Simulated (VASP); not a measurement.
# CdCS3 in VASP: single point with RPBE

Aim: the single point of CdCS3 with RPBE.

Program: VASP 6.6.1. These are calculated values, not measurements. Logs are shortened: lines on timing, memory, paths and dates and some standing lists are left out, and cuts for length are marked.

## (1) The cell of the first run

The typed cell holds 10 atoms: a = 5.997 Å, b = 5.997 Å, c = 7.153 Å, α = 65.22°, β = 90.00°, γ = 60.00°.

## (2) Single point, RPBE

Contents of INCAR:

```
  ALGO = Normal
  EDIFF = 1E-6
  ENCUT = 520
  GGA = RP
  ISIF = 2
  ISMEAR = 1
  ISYM = 0
  LASPH = True
  LCHARG = False
  LREAL = False
  LWAVE = False
  NBANDS = 45
  NELM = 60
  PREC = Accurate
  SIGMA = 0.2383
```

Contents of KPOINTS:

```
k-points
0
Gamma
  5 5 5
```

Contents of POSCAR:

```
CdCS3
1.0
    2.9983050000      5.1932140000      0.0000000000
   -2.9983050000      5.1932140000      0.0000000000
   -2.9983050000      1.7310680000      6.2593170000
Cd C S
2 2 6
Direct
    0.3291000000      0.3418000000      0.9873000000
    0.6712800000      0.6574400000      0.0139400000
    0.0567000000      0.8866000000      0.1700000000
    0.9424000000      0.1152000000      0.8271000000
    0.7651000000      0.1362000000      0.2603000000
    0.0987000000      0.5048000000      0.2603000000
    0.3965000000      0.8384000000      0.2603000000
    0.2303000000      0.8648000000      0.7413000000
    0.9049000000      0.4890000000      0.7413000000
    0.6061000000      0.1636000000      0.7413000000
```

Potentials or basis: VASP PAW PBE potentials, release 64 (Cd, C, S).

The run is started by

```sh
> cat potpaw_PBE.64/Cd/POTCAR potpaw_PBE.64/C/POTCAR potpaw_PBE.64/S/POTCAR > POTCAR
> mpirun -np 1 vasp_std > vasp.out
```

OUTCAR:

```text
EDIFF = 1E-6
   ENCUT = 520
   GGA = RP
   ISIF = 2
   ISMEAR = 1
   ISYM = 0
   LASPH = True
   LREAL = False
   NELM = 60
   PREC = Accurate

 ion  position               nearest neighbor table
   1  0.329  0.342  0.987-   9 2.61   8 2.61  10 2.61   5 2.63   6 2.63   7 2.63   2 3.47   2 3.47
                             2 3.47
   2  0.671  0.657  0.014-   7 2.61   6 2.61   5 2.61  10 2.65   8 2.65   9 2.65   1 3.47   1 3.47
                             1 3.47
   3  0.057  0.887  0.170-   6 1.98   7 1.98   5 1.98
   4  0.942  0.115  0.827-   8 1.95  10 1.95   9 1.95
   5  0.765  0.136  0.260-   3 1.98   2 2.61   1 2.63
   6  0.099  0.505  0.260-   3 1.98   2 2.61   1 2.63
   7  0.397  0.838  0.260-   3 1.98   2 2.61   1 2.63
   8  0.230  0.865  0.741-   4 1.95   1 2.61   2 2.65
   9  0.905  0.489  0.741-   4 1.95   1 2.61   2 2.65
  10  0.606  0.164  0.741-   4 1.95   1 2.61   2 2.65

IMPORTANT INFORMATION: All symmetrisations will be switched off!
NOSYMM: (Re-)initialisation of all symmetry stuff for point group C_1.

----------------------------------------------------------------------------------------

                                     Primitive cell

  volume of cell :     194.9256

  direct lattice vectors                    reciprocal lattice vectors
     2.998305000  5.193214000  0.000000000     0.166760887  0.096279491  0.053253998
    -2.998305000  5.193214000  0.000000000    -0.166760887  0.096279491 -0.106507842
    -2.998305000  1.731068000  6.259317000     0.000000000  0.000000000  0.159761840

  length of vectors
     5.996607751  5.996607751  7.153004865     0.199787192  0.220051935  0.159761840

  position of ions in fractional coordinates (direct lattice)
     0.329100000  0.341800000  0.987300000
     0.671280000  0.657440000  0.013940000
     0.056700000  0.886600000  0.170000000
     0.942400000  0.115200000  0.827100000
     0.765100000  0.136200000  0.260300000
     0.098700000  0.504800000  0.260300000
     0.396500000  0.838400000  0.260300000
     0.230300000  0.864800000  0.741300000
     0.904900000  0.489000000  0.741300000
     0.606100000  0.163600000  0.741300000

  ion indices of the primitive-cell ions
   primitive index   ion index
                 1           1
                 2           2
                 3           3
                 4           4
                 5           5
                 6           6
                 7           7
                 8           8
                 9           9
                10          10

----------------------------------------------------------------------------------------

 KPOINTS: k-points

Automatic generation of k-mesh.
 Grid dimensions read from file:
 generate k-points for:    5    5    5

 Generating k-lattice:

  Cartesian coordinates                     Fractional coordinates (reciprocal lattice)
     0.033352177  0.019255898  0.010650800     0.200000000 -0.000000000 -0.000000000
    -0.033352177  0.019255898 -0.021301568    -0.000000000  0.200000000  0.000000000
     0.000000000  0.000000000  0.031952368     0.000000000  0.000000000  0.200000000

  Length of vectors
     0.039957438  0.044010387  0.031952368

  Shift w.r.t. Gamma in fractional coordinates (k-lattice)
     0.000000000  0.000000000  0.000000000

 Subroutine IBZKPT returns following result:
 ===========================================

 Found     63 irreducible k-points:

 Following reciprocal coordinates:
            Coordinates               Weight
  0.000000  0.000000  0.000000      1.000000
  0.200000  0.000000  0.000000      2.000000
  0.200000  0.200000  0.000000      2.000000
 -0.000000 -0.200000 -0.200000      2.000000
  0.400000 -0.000000 -0.000000      2.000000
  0.400000  0.400000 -0.000000      2.000000
[... 16 lines left out ...]
 -0.200000  0.200000  0.400000      2.000000
 -0.200000 -0.400000 -0.400000      2.000000
 [... further k-points ...]
   k-points           NKPTS =     63   k-points in BZ     NKDIM =     63   number of bands    NBANDS=     45
   number of dos      NEDOS =    301   number of ions     NIONS =     10
   total plane-waves  NPLWV = 124416
   dimension x,y,z NGX =    48 NGY =   48 NGZ =   54
   dimension x,y,z NGXF=    96 NGYF=   96 NGZF=  108
   ions per type =               2   2   6
   NGX,Y,Z   is equivalent  to a cutoff of  13.31, 13.31, 12.55 a.u.
   NGXF,Y,Z  is equivalent  to a cutoff of  26.61, 26.61, 25.10 a.u.
 SYSTEM =  unknown system
   PREC   = accura    normal or accurate (medium, high low for compatibility)
   ISTART =      0    job   : 0-new  1-cont  2-samecut
   ICHARG =      2    charge: 1-file 2-atom 10-const
   ISPIN  =      1    spin polarized calculation?
   LNONCOLLINEAR =      F non collinear calculations
   LSORBIT =      F    spin-orbit coupling
   LASPH  =      T    aspherical Exc in radial PAW
   ENCUT  =  520.0 eV  38.22 Ry    6.18 a.u.  11.15 11.15 13.30*2*pi/ulx,y,z
   NELM   =     60;   NELMIN=  2; NELMDL= -5     # of ELM steps
   EDIFF  = 0.1E-05   stopping-criterion for ELM
   LREAL  =      F    real-space projection
   EDIFFG = 0.1E-04   stopping-criterion for IOM
   NSW    =      0    number of steps for IOM
   IBRION =     -1    ionic relax: 0-MD 1-quasi-New 2-CG
   NFREE  =      0    steps in history (QN), initial steepest desc. (CG)
   ISIF   =      2    stress and relaxation
   ISYM   =      0    0-nonsym 1-usesym 2-fastsym
   POTIM  = 0.5000    time-step for ionic-motion
   TEBEG  =    0.0;   TEEND  =   0.0 temperature during run
   PSTRESS=    0.0 pullay stress
   NELECT =      68.0000    total number of electrons
   NUPDOWN=      -1.0000    fix difference up-down
   EMIN   =  10.00;   EMAX   =-10.00  energy-range for DOS
   EFERMI =   0.00;   METHOD = LEGACY
   ISMEAR =     1;   SIGMA  =   0.24  broadening in eV -4-tet -1-fermi 0-gaus
   EFERMI_NEDOS =   21; number of points for ismear=-14 and -15
   IALGO  =     38    algorithm
   IMIX   =      4    mixing-type and parameters
     AMIX     =   0.40;   BMIX     =  1.00
     AMIX_MAG =   1.60;   BMIX_MAG =  1.00
  volume/ion in A,a.u.               =      19.49       131.54
  Fermi-wavevector in a.u.,A,eV,Ry     =   1.152448  2.177812 18.070404  1.328137
  Thomas-Fermi vector in A             =   2.289099
   LORBIT       =      0    0 simple, 1 ext, 2 COOP (PROOUT), +10 PAW based schemes
   GGA     = RP    functional components
   LHFCALC =     F    Hartree Fock is set to
   AEXX    =    0.0000 exact exchange contribution
   IVDW    =     0    specifies the selected vdW correction
   LEPSILON=     F    determine dielectric tensor
   LRPA    =     F    only Hartree local field effects (RPA)
 non-spin polarized calculation
 Methfessel and Paxton  Order N= 1 SIGMA  =   0.24
  energy-cutoff  :      520.00
  volume of cell :      194.93
 maximum number of plane-waves:      5279
 NGX is ok and might be reduce to    48

 number of electron      67.9999999 magnetization

 Free energy of the ion-electron system (eV)
  ---------------------------------------------------
  ext. energy  EPLUGINS =         0.00000000
  ---------------------------------------------------
  free energy    TOTEN  =       -37.37837744 eV

  energy without entropy =      -37.35285917  energy(sigma->0) =      -37.36987135

 E-fermi :   2.8852     XC(G=0):  -9.4680

 val. band max:        2.8731396974   @ k =   0.4000   0.4000  -0.0000
 cond. band min:       2.8886447374   @ k =   0.4000   0.2000  -0.4000
 fundamental gap:      0.0155050400
 Fermi energy:         2.8852343787

 k-point     1 :       0.0000    0.0000    0.0000
  band No.  band energies     occupation
      1     -11.9889      2.00000
      2     -10.9489      2.00000
      3      -9.2728      2.00000
      4      -9.2724      2.00000
      5      -9.0207      2.00000
      6      -9.0204      2.00000
[... 37 lines left out ...]
     44       7.8366      0.00000
     45       9.4231      0.00000

 k-point     2 :       0.2000    0.0000    0.0000
  band No.  band energies     occupation
      1     -11.9021      2.00000
      2     -10.9273      2.00000
      3      -9.4616      2.00000
      4      -9.2727      2.00000
      5      -9.1171      2.00000
      6      -9.0763      2.00000
[... 37 lines left out ...]
     44       7.9626      0.00000
     45       9.3356      0.00000

 k-point     3 :       0.2000    0.2000    0.0000
  band No.  band energies     occupation
      1     -11.9021      2.00000
      2     -10.9273      2.00000
      3      -9.4615      2.00000
      4      -9.2729      2.00000
      5      -9.1170      2.00000
      6      -9.0763      2.00000
[... 37 lines left out ...]
     44       7.9625      0.00000
     45       9.3357      0.00000

 k-point     4 :      -0.0000   -0.2000   -0.2000
  band No.  band energies     occupation
      1     -11.9021      2.00000
      2     -10.9273      2.00000
      3      -9.4614      2.00000
      4      -9.2730      2.00000
      5      -9.1172      2.00000
      6      -9.0761      2.00000
[... 901 lines left out ...]
     44       8.2587      0.00000
     45       9.6102      0.00000

 k-point    23 :      -0.2000    0.2000    0.4000
  band No.  band energies     occupation
      1     -11.7519      2.00000
      2     -10.9275      2.00000
      3      -9.6272      2.00000
      4      -9.3429      2.00000
      5      -9.2359      2.00000
      6      -9.1857      2.00000
[... 37 lines left out ...]
     44       8.3268      0.00000
     45       9.4722      0.00000

 k-point    24 :      -0.2000   -0.4000   -0.4000
  band No.  band energies     occupation
      1     -11.7503      2.00000
      2     -10.9312      2.00000
      3      -9.6331      2.00000
      4      -9.3340      2.00000
      5      -9.2727      2.00000
      6      -9.1440      2.00000
[... 37 lines left out ...]
     44       8.2584      0.00000
     45       9.6101      0.00000

 [... further k-points ...]

------------------------ aborting loop because EDIFF is reached ----------------------------------------

  FORCE on cell =-STRESS in cart. coord.  units (eV):
  Direction    XX          YY          ZZ          XY          YZ          ZX
  --------------------------------------------------------------------------------------
  -------------------------------------------------------------------------------------
  Total       -6.4753769     -6.4774530      1.3283037     -0.0003423      0.0001400     -0.0008023
  in kB      -53.2238959    -53.2409606     10.9178973     -0.0028133      0.0011504     -0.0065947
  external PRESSURE =     -31.8489864 kB  Pullay stress =       0.0000000 kB

 VOLUME and BASIS-vectors are now :
 -----------------------------------------------------------------------------
  energy-cutoff  :      520.00
  volume of cell :      194.93
      direct lattice vectors                 reciprocal lattice vectors
     2.998305000  5.193214000  0.000000000     0.166760887  0.096279491  0.053253998
    -2.998305000  5.193214000  0.000000000    -0.166760887  0.096279491 -0.106507842
    -2.998305000  1.731068000  6.259317000     0.000000000  0.000000000  0.159761840

 POSITION                                       TOTAL-FORCE (eV/Angst)
 -----------------------------------------------------------------------------------
     -2.99831      5.19321      6.17982         0.000023     -0.000026     -0.033043
     -0.00030      6.92446      0.08725         0.002010     -0.001155     -0.021730
     -2.99801      5.19304      1.06408        -0.002016      0.000973      0.160151
      0.00030      6.92411      5.17708        -0.002268      0.001506      0.073625
      1.10518      5.13124      1.62930         2.825208      0.093190     -0.299874
     -1.99807      3.58470      1.62930        -1.492834      2.400148     -0.298816
     -2.10541      6.86370      1.62930        -1.331607     -2.493731     -0.298515
     -4.12507      6.97033      4.64003        -2.663397     -0.000881      0.239034
     -0.97565      8.52206      4.64003         1.332622     -2.307024      0.240238
     -0.89589      5.28046      4.64003         1.332258      2.307000      0.238930
 -----------------------------------------------------------------------------------
    total drift:                               -0.000112      0.000061     -0.000055

  FREE ENERGIE OF THE ION-ELECTRON SYSTEM (eV)
  ---------------------------------------------------
  free  energy   TOTEN  =       -37.3783774368 eV

  energy  without entropy=      -37.3528591661  energy(sigma->0) =      -37.36987135
```

Wall time 19 min (1 thread of AMD EPYC (Zen 3), shared host); peak memory 0.6 GiB.

What came out:

```
Free energy            : -37.3784 eV
Pressure               : -3.2 GPa
Largest force          : 2.843 eV/Å
Band gap on the k mesh : zero (bands 34 and 35 overlap by 0.18 eV)
```

Forces in eV/Å, atoms in the order of the input:
```
Cd   0.000  0.000 -0.033
Cd   0.002 -0.001 -0.022
C   -0.002  0.001  0.160
C   -0.002  0.002  0.074
S    2.825  0.093 -0.300
S   -1.493  2.400 -0.299
S   -1.332 -2.494 -0.299
S   -2.663 -0.001  0.239
S    1.333 -2.307  0.240
S    1.332  2.307  0.239
```

Caveat: the stress differs along the axes, from -5 to 1 GPa; semilocal functionals underestimate gaps, and a narrow one can read as zero; the PAW data sets were made with another functional, which shifts forces and pressure a little.
